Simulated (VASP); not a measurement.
Set up this calculation in VASP 6.6.1, as the native input.

| Property | Result |
| --- | --- |
| Task | single point |
| Functional | LDA |
| Potentials or basis | VASP PAW LDA potentials, release 64 (V_sv) |
| Cutoff | 500 eV |
| k mesh | 13 × 13 × 13 |
| Occupations | fermi-dirac, width 0.1 eV |
| Spin | no spin polarisation |
| Dipole correction | no |
| Further INCAR settings | ALGO = Normal; EDIFF = 1e-06; NBANDS = 12 |

The structure of V lies in POSCAR:

```
V
1.0
    2.3807933412      0.0000000000      0.0000000000
    0.0000000000      2.3807933412      0.0000000000
    0.0000000000      0.0000000000      2.3807933412
V
1
Direct
    0.0000000000      0.0000000000      0.0000000000
```

This isn't the form of V at room conditions, which is bcc.

The input as run:

INCAR

```
PREC = Accurate
ENCUT = 500
EDIFF = 1E-6
ISMEAR = -1
SIGMA = 0.1
LREAL = F
LASPH = T
NELM = 120
ALGO = Normal
ISIF = 2
LWAVE = F
LCHARG = F
NBANDS = 12
GGA_COMPAT = F
```

KPOINTS

```
regular mesh
0
Gamma
  13 13 13
```

Potentials or basis: VASP PAW LDA potentials, release 64 (V_sv).

Run with:

```sh
$ cat potpaw_LDA.64/V_sv/POTCAR > POTCAR
$ mpirun -np 1 vasp_std > vasp.out
```

Results of the run:

```yaml
Pressure: 0.5 GPa
Band_gap_on_the_k_mesh: zero (an odd number of electrons rules out a gap without spin polarisation)
```

It took 9.1 s on 1 thread of Intel(R) Xeon(R) Processor (Emerald Rapids) (shared host), peak memory 0.12 GiB.
